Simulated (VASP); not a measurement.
# TaVN2 in VASP: notebook

The runs below take TaVN2 through single point, with PBEsol.

Everything below comes from runs of VASP 6.6.1. Logs are shortened: lines on timing, memory, paths and dates and some standing lists are left out, and cuts for length are marked.

**1. The cell of the first run**

The typed cell holds 4 atoms: a = 3.050 Å, b = 3.050 Å, c = 4.296 Å, α = 90.00°, β = 90.00°, γ = 90.00°.

**2. Single point, PBEsol, collinear spin, ferromagnetic start (atoms moved at random)**

Input file INCAR:

```
SYSTEM = TaVN2
  ALGO = Normal
  EDIFF = 1E-7
  ENCUT = 520
  GGA = PS
  ISIF = 2
  ISMEAR = -1
  ISPIN = 2
  LASPH = .TRUE.
  LCHARG = .TRUE.
  LELF = .TRUE.
  LMAXMIX = 4
  LORBIT = 11
  LREAL = .FALSE.
  LVHAR = .TRUE.
  LWAVE = .FALSE.
  MAGMOM = 0 2 0 0
  NBANDS = 29
  NELM = 150
  PREC = Accurate
  SIGMA = 0.05
```

Input file KPOINTS:

```
k-points
0
G
  9 9 6
  0 0 0
```

Input file POSCAR:

```
TaVN2
1.0
    3.0498670000      0.0000000000      0.0000000000
    0.0000000000      3.0498670000      0.0000000000
    0.0000000000      0.0000000000      4.2960620000
Ta V N
1 1 2
Direct
   -0.0001430000     -0.0238030000      0.0019060000
    0.4984790000      0.4940960000      0.4925460000
    0.4923570000      0.5018910000      0.0049190000
    0.0071610000      0.0002770000      0.4900320000
```

Potentials or basis: VASP PAW PBE potentials, release 64 (Ta_pv, V_sv, N).

The run is started by

```
$ cat potpaw_PBE.64/Ta_pv/POTCAR potpaw_PBE.64/V_sv/POTCAR potpaw_PBE.64/N/POTCAR > POTCAR
$ mpirun -np 1 vasp_std > vasp.out
```

OUTCAR:

```text
SYSTEM = TaVN2
   EDIFF = 1E-7
   ENCUT = 520
   GGA = PS
   ISIF = 2
   ISMEAR = -1
   ISPIN = 2
   LASPH = .TRUE.
   LORBIT = 11
   LREAL = .FALSE.
   NELM = 150
   PREC = Accurate

 ion  position               nearest neighbor table
   1  1.000  0.976  0.002-   3 2.09   4 2.10   3 2.12   3 2.20   4 2.20   3 2.23   2 2.99   2 2.99
                             2 3.04   2 3.04   2 3.05   2 3.05   2 3.10   2 3.10
   2  0.498  0.494  0.493-   3 2.10   4 2.12   4 2.15   4 2.16   4 2.19   3 2.20   1 2.99   1 2.99
                             1 3.04   1 3.04   1 3.05   1 3.05   1 3.10   1 3.10
   3  0.492  0.502  0.005-   1 2.09   2 2.10   1 2.12   1 2.20   2 2.20   1 2.23
   4  0.007  0.000  0.490-   1 2.10   2 2.12   2 2.15   2 2.16   2 2.19   1 2.20

  LATTYP: Found a simple tetragonal cell.
 ALAT       =     3.0498670000
 C/A-ratio  =     1.4086063425

  Lattice vectors:

 A1 = (   3.0498670000,   0.0000000000,   0.0000000000)
 A2 = (   0.0000000000,   3.0498670000,   0.0000000000)
 A3 = (   0.0000000000,   0.0000000000,   4.2960620000)

Analysis of symmetry for initial positions (statically):
=====================================================================
 Subroutine PRICEL returns:
 Original cell was already a primitive cell.

 Routine SETGRP: Setting up the symmetry group for a
 simple tetragonal supercell.

 Subroutine GETGRP returns: Found  1 space group operations
 (whereof  1 operations were pure point group operations)
 out of a pool of 16 trial point group operations.

The static configuration has the point symmetry C_1 .

Analysis of symmetry for dynamics (positions and initial velocities):
=====================================================================
 Subroutine PRICEL returns:
 Original cell was already a primitive cell.

 Routine SETGRP: Setting up the symmetry group for a
 simple tetragonal supercell.

 Subroutine GETGRP returns: Found  1 space group operations
 (whereof  1 operations were pure point group operations)
 out of a pool of 16 trial point group operations.

The dynamic configuration has the point symmetry C_1 .

Analysis of structural, dynamic, and magnetic symmetry:
=====================================================================
 Subroutine PRICEL returns:
 Original cell was already a primitive cell.

 Routine SETGRP: Setting up the symmetry group for a
 simple tetragonal supercell.

 Subroutine GETGRP returns: Found  1 space group operations
 (whereof  1 operations were pure point group operations)
 out of a pool of 16 trial point group operations.

The overall configuration has the point symmetry C_1 .

 Subroutine INISYM returns: Found  1 space group operations
 (whereof  1 operations are pure point group operations),
 and found     1 'primitive' translations

----------------------------------------------------------------------------------------

                                     Primitive cell

  volume of cell :      39.9606

  direct lattice vectors                    reciprocal lattice vectors
     3.049867000  0.000000000  0.000000000     0.327883150  0.000000000  0.000000000
     0.000000000  3.049867000  0.000000000     0.000000000  0.327883150  0.000000000
     0.000000000  0.000000000  4.296062000     0.000000000  0.000000000  0.232771315

  length of vectors
     3.049867000  3.049867000  4.296062000     0.327883150  0.327883150  0.232771315

  position of ions in fractional coordinates (direct lattice)
     0.999857000  0.976197000  0.001906000
     0.498479000  0.494096000  0.492546000
     0.492357000  0.501891000  0.004919000
     0.007161000  0.000277000  0.490032000

  ion indices of the primitive-cell ions
   primitive index   ion index
                 1           1
                 2           2
                 3           3
                 4           4

----------------------------------------------------------------------------------------

 KPOINTS: k-points

Automatic generation of k-mesh.
 Grid dimensions read from file:
 generate k-points for:    9    9    6

 Generating k-lattice:

  Cartesian coordinates                     Fractional coordinates (reciprocal lattice)
     0.036431461  0.000000000  0.000000000     0.111111111  0.000000000  0.000000000
     0.000000000  0.036431461  0.000000000     0.000000000  0.111111111  0.000000000
     0.000000000  0.000000000  0.038795219     0.000000000  0.000000000  0.166666667

  Length of vectors
     0.036431461  0.036431461  0.038795219

  Shift w.r.t. Gamma in fractional coordinates (k-lattice)
     0.000000000  0.000000000  0.000000000

 Subroutine IBZKPT returns following result:
 ===========================================

 Found    244 irreducible k-points:

 Following reciprocal coordinates:
            Coordinates               Weight
  0.000000  0.000000  0.000000      1.000000
  0.111111  0.000000  0.000000      2.000000
  0.000000  0.111111  0.000000      2.000000
  0.222222  0.000000  0.000000      2.000000
  0.000000  0.222222  0.000000      2.000000
  0.333333  0.000000  0.000000      2.000000
[... 16 lines left out ...]
  0.111111  0.444444  0.000000      2.000000
  0.222222  0.222222  0.000000      2.000000
 [... further k-points ...]
   k-points           NKPTS =    244   k-points in BZ     NKDIM =    244   number of bands    NBANDS=     29
   number of dos      NEDOS =    301   number of ions     NIONS =      4
   total plane-waves  NPLWV =  18432
   dimension x,y,z NGX =    24 NGY =   24 NGZ =   32
   dimension x,y,z NGXF=    48 NGYF=   48 NGZF=   64
   ions per type =               1   1   2
   NGX,Y,Z   is equivalent  to a cutoff of  13.08, 13.08, 12.38 a.u.
   NGXF,Y,Z  is equivalent  to a cutoff of  26.16, 26.16, 24.77 a.u.
 SYSTEM =  TaVN2
   PREC   = accura    normal or accurate (medium, high low for compatibility)
   ISTART =      0    job   : 0-new  1-cont  2-samecut
   ICHARG =      2    charge: 1-file 2-atom 10-const
   ISPIN  =      2    spin polarized calculation?
   LNONCOLLINEAR =      F non collinear calculations
   LSORBIT =      F    spin-orbit coupling
   LASPH  =      T    aspherical Exc in radial PAW
   ENCUT  =  520.0 eV  38.22 Ry    6.18 a.u.   5.67  5.67  7.99*2*pi/ulx,y,z
   NELM   =    150;   NELMIN=  2; NELMDL= -5     # of ELM steps
   EDIFF  = 0.1E-06   stopping-criterion for ELM
   LREAL  =      F    real-space projection
   EDIFFG = 0.1E-05   stopping-criterion for IOM
   NSW    =      0    number of steps for IOM
   IBRION =     -1    ionic relax: 0-MD 1-quasi-New 2-CG
   NFREE  =      0    steps in history (QN), initial steepest desc. (CG)
   ISIF   =      2    stress and relaxation
   ISYM   =      2    0-nonsym 1-usesym 2-fastsym
   POTIM  = 0.5000    time-step for ionic-motion
   TEBEG  =    0.0;   TEEND  =   0.0 temperature during run
   PSTRESS=    0.0 pullay stress
   NELECT =      34.0000    total number of electrons
   NUPDOWN=      -1.0000    fix difference up-down
   EMIN   =  10.00;   EMAX   =-10.00  energy-range for DOS
   EFERMI =   0.00;   METHOD = LEGACY
   ISMEAR =    -1;   SIGMA  =   0.05  broadening in eV -4-tet -1-fermi 0-gaus
   EFERMI_NEDOS =   21; number of points for ismear=-14 and -15
   IALGO  =     38    algorithm
   IMIX   =      4    mixing-type and parameters
     AMIX     =   0.40;   BMIX     =  1.00
     AMIX_MAG =   1.60;   BMIX_MAG =  1.00
  volume/ion in A,a.u.               =       9.99        67.42
  Fermi-wavevector in a.u.,A,eV,Ry     =   1.551281  2.931495 32.742032  2.406471
  Thomas-Fermi vector in A             =   2.655823
   LORBIT       =     11    0 simple, 1 ext, 2 COOP (PROOUT), +10 PAW based schemes
   GGA     = PS    functional components
   LHFCALC =     F    Hartree Fock is set to
   AEXX    =    0.0000 exact exchange contribution
   IVDW    =     0    specifies the selected vdW correction
   LEPSILON=     F    determine dielectric tensor
   LRPA    =     F    only Hartree local field effects (RPA)
 spin polarized calculation
  energy-cutoff  :      520.00
  volume of cell :       39.96
 maximum number of plane-waves:      1100
   NGX = 11   NGY = 11   NGZ = 15

 number of electron      34.0000003 magnetization       0.0015463

 number of electron      34.0000003 magnetization      -0.0005938

 Free energy of the ion-electron system (eV)
  ---------------------------------------------------
  ext. energy  EPLUGINS =         0.00000000
  ---------------------------------------------------
  free energy    TOTEN  =       -43.70551989 eV

  energy without entropy =      -43.68040305  energy(sigma->0) =      -43.69296147

 E-fermi :   9.9889     XC(G=0): -13.4924

 val. band max:        9.9853658733   @ k =  -0.1111   0.2222   0.0000
 cond. band min:       9.9901851610   @ k =   0.2222   0.2222   0.5000
 fundamental gap:      0.0048192877
 Fermi energy:         9.9889452142

 spin component 1

 k-point     1 :       0.0000    0.0000    0.0000
  band No.  band energies     occupation
      1     -54.9033      1.00000
      2     -28.9090      1.00000
      3     -28.8357      1.00000
      4     -28.8303      1.00000
      5     -25.9093      1.00000
      6     -25.6992      1.00000
[... 757 lines left out ...]
     28      21.3459      0.00000
     29      21.9852      0.00000

 [... further k-points ...]

 spin component 2

 k-point     1 :       0.0000    0.0000    0.0000
  band No.  band energies     occupation
      1     -54.9039      1.00000
      2     -28.9097      1.00000
      3     -28.8362      1.00000
      4     -28.8308      1.00000
      5     -25.9093      1.00000
      6     -25.6992      1.00000
[... 757 lines left out ...]
     28      21.3458      0.00000
     29      21.9850      0.00000

 [... further k-points ...]
[... 5 lines left out ...]
  --------------------------------------------------------------------------------------
  -------------------------------------------------------------------------------------
  Total       -2.3641716     -2.4431792     -3.0480931     -0.1051194      0.0118811     -0.0098980
  in kB      -94.7888480    -97.9565678   -122.2099206     -4.2146478      0.4763599     -0.3968476
  external PRESSURE =    -104.9851121 kB  Pullay stress =       0.0000000 kB

 VOLUME and BASIS-vectors are now :
 -----------------------------------------------------------------------------
  energy-cutoff  :      520.00
  volume of cell :       39.96
      direct lattice vectors                 reciprocal lattice vectors
     3.049867000  0.000000000  0.000000000     0.327883150  0.000000000  0.000000000
     0.000000000  3.049867000  0.000000000     0.000000000  0.327883150  0.000000000
     0.000000000  0.000000000  4.296062000     0.000000000  0.000000000  0.232771315

 POSITION                                       TOTAL-FORCE (eV/Angst)
 -----------------------------------------------------------------------------------
      3.04943      2.97727      0.00819        -0.260046      0.928718     -0.449034
      1.52029      1.50693      2.11601         0.098379      0.034190      0.328608
      1.50162      1.53070      0.02113         0.323124     -0.881436     -0.485542
      0.02184      0.00084      2.10521        -0.161458     -0.081472      0.605967
 -----------------------------------------------------------------------------------
    total drift:                               -0.000065     -0.000105     -0.000025

  FREE ENERGIE OF THE ION-ELECTRON SYSTEM (eV)
  ---------------------------------------------------
  free  energy   TOTEN  =       -43.7055198895 eV

  energy  without entropy=      -43.6804030466  energy(sigma->0) =      -43.69296147

 total charge

# of ion       s       p       d       tot
------------------------------------------
    1        0.299   6.266   2.411   8.976
    2        2.205   6.212   3.144  11.560
    3        1.228   2.532   0.000   3.760
    4        1.228   2.481   0.000   3.709
--------------------------------------------------
tot          4.960  17.492   5.555  28.006

 magnetization (x)

# of ion       s       p       d       tot
------------------------------------------
    1        0.000   0.000   0.000   0.000
    2       -0.000  -0.000  -0.001  -0.001
    3       -0.000  -0.000   0.000  -0.000
    4       -0.000  -0.000   0.000  -0.000
--------------------------------------------------
tot         -0.000  -0.000  -0.001  -0.001
```

Run time: 4.9 min. Hardware: 1 thread of Intel Xeon 6975P-C (Granite Rapids), shared host; peak memory 0.49 GiB.

Results:

* Free energy: -43.7055 eV
* Pressure: -10.5 GPa
* Largest force: 1.064 eV/Å
* Band gap on the k mesh: zero (filled and empty bands overlap)
* Net moment: 0.00 μB per cell
* Valence electrons inside the program's atomic spheres: Ta 8.98; V 11.56; N 3.76, 3.71

Forces on the atoms (eV/Å):
```
Ta  -0.260  0.929 -0.449
V    0.098  0.034  0.329
N    0.323 -0.881 -0.486
N   -0.161 -0.081  0.606
```

Stress tensor (GPa, compression positive):
```
 -9.48  -0.42  -0.04
 -0.42  -9.80   0.05
 -0.04   0.05 -12.22
```

Levels at points of the mesh, in eV from the Fermi level:
Spin up:
| k point | band 13 | band 14 | band 15 | band 16 | band 17 | band 18 | band 19 | band 20 | band 21 | band 22 |
| --- | --- | --- | --- | --- | --- | --- | --- | --- | --- | --- |
| (0.00, 0.00, 0.00) | -3.77 | -2.94 | -2.90 | -2.84 | -1.52 | -1.43 | -1.38 | -0.21 | -0.15 | 1.82 |
| (0.00, 0.00, 0.50) | -4.30 | -4.08 | -4.07 | -3.41 | -2.47 | -0.01 | 0.52 | 0.62 | 1.58 | 1.90 |
Spin down:
| k point | band 15 | band 16 | band 17 | band 18 | band 19 | band 20 |
| --- | --- | --- | --- | --- | --- | --- |
| (0.00, 0.00, 0.00) | -2.90 | -2.84 | -1.52 | -1.43 | -1.38 | -0.21 |
| (0.00, 0.00, 0.50) | -4.07 | -3.41 | -2.47 | -0.01 | 0.52 | 0.62 |

Caveat: the cell differs from its parent crystal (atoms moved at random); the cell stands under tension; the moments typed at the start vanished in this run; the PAW data sets were made with another functional, which shifts forces and pressure a little; spin-orbit coupling is left out, which moves the levels of the heavy elements.

**3. Single point, PBEsol, collinear spin, ferromagnetic start (9.39 Å³/atom)**

This run uses another cell than the first one, of 9.39 Å³/atom.

Input file INCAR:

```
  ALGO = Normal
  EDIFF = 1E-6
  ENCUT = 520
  GGA = PS
  ISIF = 2
  ISMEAR = -1
  ISPIN = 2
  LASPH = True
  LCHARG = True
  LELF = True
  LMAXMIX = 4
  LORBIT = 11
  LREAL = False
  LVHAR = True
  LWAVE = False
  MAGMOM = 0 2 0 0
  NBANDS = 29
  NELM = 150
  PREC = Accurate
  SIGMA = 0.05
```

Input file KPOINTS:

```
k-points
0
Gamma
  9 9 6
```

Input file POSCAR:

```
TaVN2
1.0
    2.9876073466      0.0000000000      0.0000000000
    0.0000000000      2.9876073466      0.0000000000
    0.0000000000      0.0000000000      4.2083626574
Ta V N
1 1 2
Direct
    0.0000000000      0.0000000000      0.0000000000
    0.5000000000      0.5000000000      0.5000000000
    0.5000000000      0.5000000000      0.0000000000
    0.0000000000      0.0000000000      0.5000000000
```

Potentials or basis: VASP PAW PBE potentials, release 64 (Ta_pv, V_sv, N).

The run is started by

```
$ cat potpaw_PBE.64/Ta_pv/POTCAR potpaw_PBE.64/V_sv/POTCAR potpaw_PBE.64/N/POTCAR > POTCAR
$ mpirun -np 1 vasp_std > vasp.out
```

Run time: 93 s. Hardware: 1 thread of Intel Xeon 6975P-C, shared host; peak memory 0.24 GiB.

The run converged. Its results:

```yaml
Free_energy: -43.7991 eV
Pressure: 9.2 GPa
Net_moment: 0.16 μB per cell
Site_moments: Ta -0.01; V +0.16; N +0.00 μB
Valence_electrons_inside_the_program's_atomic_spheres: Ta 9.12; V 11.68; N 3.81, 3.76
```

Stress tensor (GPa, compression positive):
```
9.95 0.00 0.00
0.00 9.95 0.00
0.00 0.00 7.62
```

Levels at points of the mesh, in eV from the Fermi level:
Spin up:
```csv
k point,band 15,band 16,band 17,band 18,band 19,band 20
"(0.00, 0.00, 0.00)",-2.99,-2.96,-1.75,-1.75,-1.67,-0.33
"(0.00, 0.00, 0.50)",-4.33,-4.31,-2.80,-0.06,0.59,0.59
```
Spin down:
```csv
k point,band 14,band 15,band 16,band 17,band 18,band 19,band 20,band 21
"(0.00, 0.00, 0.00)",-2.99,-2.99,-2.95,-1.65,-1.65,-1.58,-0.24,-0.15
"(0.00, 0.00, 0.50)",-4.33,-4.33,-4.32,-2.70,0.04,0.75,0.75,1.51
```

Caveat: the cell stands under pressure; a moment this small can come from the mesh or the smearing; the PAW data sets were made with another functional, which shifts forces and pressure a little; spin-orbit coupling is left out, which moves the levels of the heavy elements. With open d or f shells a metallic result of PBEsol can be an artefact of self-interaction; +U or a hybrid may open a gap.

(Continued in part 2 of 2.)

The gap in the log of VASP goes by the Fermi energy; the results here count the filled bands.